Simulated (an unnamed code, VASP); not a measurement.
InSb in VASP and in the unnamed code

```xyz
4
Lattice="0.0000 -3.0752 -3.0752 0.0000 3.0752 -3.0752 6.1504 0.0000 0.0000" Properties=species:S:1:pos:R:3 pbc="T T T"
In    3.0752   -0.3847   -3.0752
In    0.0000    3.4599   -3.0752
Sb    0.0000    0.3407   -3.0752
Sb    3.0752   -0.3407    0.0000
```

Change from the starting cell: mode 4 frozen in at -0.385 Å and mode 6 at +0.000 Å (largest displacements).

Alike in both runs: task single point; functional PBE; k mesh 10 × 10 × 8; occupations gaussian, width 0.15 eV; no spin polarisation.

|  | VASP | unnamed code |
| --- | --- | --- |
| version | VASP 6.6.1 | unnamed code |
| potentials or method | VASP PAW PBE potentials, release 64 (In_d, Sb) | scalar-relativistic, plane waves, PAW |
| plane-wave cutoff (eV) | 500 | 420 |
| valence electrons in the cell | 36 | 56 |

|  | VASP | unnamed code | unnamed code less VASP |
| --- | --- | --- | --- |
| gap on the k mesh at the Fermi level (eV) | none | none | - |
| pressure (GPa) | -0.5 | -0.5 | +0.03 |
| traceless stress, the component that is largest in VASP (GPa) | 1.34 | 1.34 | -0.001 |
| rms of the force components (eV/Å) | 0.030 | 0.030 | -0.0003 |

Atom by atom the forces differ by 0.002 eV/Å (rms over components). A gap of «none» marks a metal or a gap that the smearing closes. VASP's potentials hold 36 valence electrons a cell and the unnamed code's 56, so a difference there can come from the potentials and not from the codes.

Spin-orbit coupling is off throughout.

Run times:

|  | VASP | unnamed code |
| --- | --- | --- |
| wall time | not given | 31 s |
| run on | 1 core | 2 threads |
| processor | virtual AMD Turin | Arm Neoverse N1 |
| launch command | `mpirun -np 1 vasp_std > vasp.out` | `dft run input.yaml --threads 2 --pin off --max-ram 4096MiB --backend cpu --events-out ev --progress --plain --runs-dir out` |

Each run was timed once on a host shared with other jobs, which can slow it. A run may also have computed things that aren't shown. The unnamed code was a development build.
